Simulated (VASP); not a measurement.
Set up this calculation in VASP 6.6.1, as the native input.

```
Task                   : single point
Functional             : PBE
Potentials or basis    : VASP PAW PBE potentials, release 64 (K_sv, Cl)
Cutoff                 : 500 eV
k mesh                 : 8 × 8 × 1
Occupations            : gaussian, width 0.01 eV
Spin                   : no spin polarisation
Dipole correction      : no
Further INCAR settings : ALGO = Normal; EDIFF = 1e-06; NBANDS = 24
```

The structure of KCl lies in POSCAR:

```
KCl
1.0
    4.3400788661      0.0000000000      0.0000000000
   -2.1700394331      3.7586185525      0.0000000000
    0.0000000000      0.0000000000      7.6359739997
K Cl
2 2
Direct
    0.0000000000      0.0000000000      0.0000000000
    0.0000000000      0.0000000000      0.5000000000
    0.3333333333      0.6666666667      0.2500000000
    0.6666666667      0.3333333333      0.7500000000
```

The input as run:

INCAR

```
SYSTEM = KCl
PREC = Accurate
ENCUT = 500
EDIFF = 1E-6
ISMEAR = 0
SIGMA = 0.01
LREAL = .False.
LASPH = .True.
NELM = 120
ALGO = Normal
ISIF = 2
LWAVE = .False.
LCHARG = .False.
GGA = PE
NBANDS = 24
GGA_COMPAT = .False.
```

KPOINTS

```
regular mesh
0
Gamma
  8 8 1
  0 0 0
```

Potentials or basis: VASP PAW PBE potentials, release 64 (K_sv, Cl).

Run with:

```bash
$ cat potpaw_PBE.64/K_sv/POTCAR potpaw_PBE.64/Cl/POTCAR > POTCAR
$ mpirun -np 1 vasp_std > vasp.out
```

It gave:

The pressure is 0.8 GPa. The band gap on the k mesh is 5.13 eV.

Caveat: the k points lie up to 0.82 Å⁻¹ apart.

Run time: 50 s on 1 thread of Intel Xeon 8259CL, with other jobs on the host, peak memory 0.23 GiB.
